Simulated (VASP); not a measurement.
# Ge: relaxation of cell and atoms with PBEsol

Crystal: Ge.

```
Ge
1.0
     2.26276    0.00000    0.00000
     0.00000    2.26276    0.00000
     0.00000    0.00000    2.26276
Ge
1
Direct
  0.00000 0.00000 0.00000
```

This isn't the form of Ge at room conditions, which is diamond.

```
Program                : VASP 6.6.1
Task                   : relaxation of cell and atoms
Functional             : PBEsol
Potentials or basis    : VASP PAW PBE potentials, release 64 (Ge_d)
Cutoff                 : 600 eV
k mesh                 : 16 × 16 × 16
Occupations            : fermi-dirac, width 0.08 eV
Spin                   : no spin polarisation
Target pressure        : 120 GPa
Dipole correction      : no
Further INCAR settings : ALGO = Normal; EDIFF = 1e-06; IBRION = 2; EDIFFG = -0.005; NSW = 32; ISIF = 3
```

- Relaxed volume: 11.59 Å³/atom
- Relaxed cell: a = 2.263 Å, b = 2.263 Å, c = 2.263 Å, α = 90.00°, β = 90.00°, γ = 90.00°
- Space group after relaxing (to 0.1 Å): Pm-3m (No. 221)
- Energy change on relaxing (the run minimises the enthalpy): -6.4 meV/atom
- Ionic steps: 3
- Pressure after relaxing: 120.0 GPa
- Band gap on the k mesh: zero (bands 7 and 8 overlap by 13.33 eV)

Step by step:
| step | energy change (eV) | largest force (eV/Å) | pressure (GPa) | volume (Å³) |
| --- | --- | --- | --- | --- |
| 1 | 0.0000 | 0.0000 | 120.30 | 11.59 |
| 2 | -0.0274 | 0.0000 | 119.01 | 11.62 |
| 3 | -0.0064 | 0.0000 | 119.98 | 11.59 |

Final structure:
```cif
data_structure
_symmetry_space_group_name_H-M 'P 1'
_symmetry_Int_Tables_number 1
_cell_length_a 2.2633
_cell_length_b 2.2633
_cell_length_c 2.2633
_cell_angle_alpha 90.000
_cell_angle_beta 90.000
_cell_angle_gamma 90.000
_cell_volume 11.59
loop_
_atom_site_label
_atom_site_type_symbol
_atom_site_fract_x
_atom_site_fract_y
_atom_site_fract_z
_atom_site_occupancy
Ge1 Ge 0.00000 0.00000 0.00000 1
```

Levels at points of the mesh, in eV from the Fermi level:
```tsv
k point	band 3	band 4	band 5	band 6	band 7	band 8	band 9	band 10	band 11
(0.00, 0.00, 0.00)	-24.97	-24.97	-24.97	-18.51	9.69	9.69	9.69	12.51	12.51
(0.50, 0.00, 0.00)	-25.25	-25.25	-24.94	-11.38	-10.10	15.49	15.49	17.93	19.24
(0.50, 0.50, 0.00)	-25.21	-25.21	-24.70	-4.82	-4.82	-3.64	1.42	22.12	24.36
(0.50, 0.50, 0.50)	-25.65	-24.68	-24.68	0.39	0.39	0.39	6.75	7.13	7.13
```

It took 36 s on 1 thread of Intel Xeon 8481C (shared host), peak memory 0.14 GiB.

Caveat: the cell is relaxed towards a set pressure, so the run minimises the enthalpy, not the energy; the PAW data sets were made with another functional, which shifts forces and pressure a little.
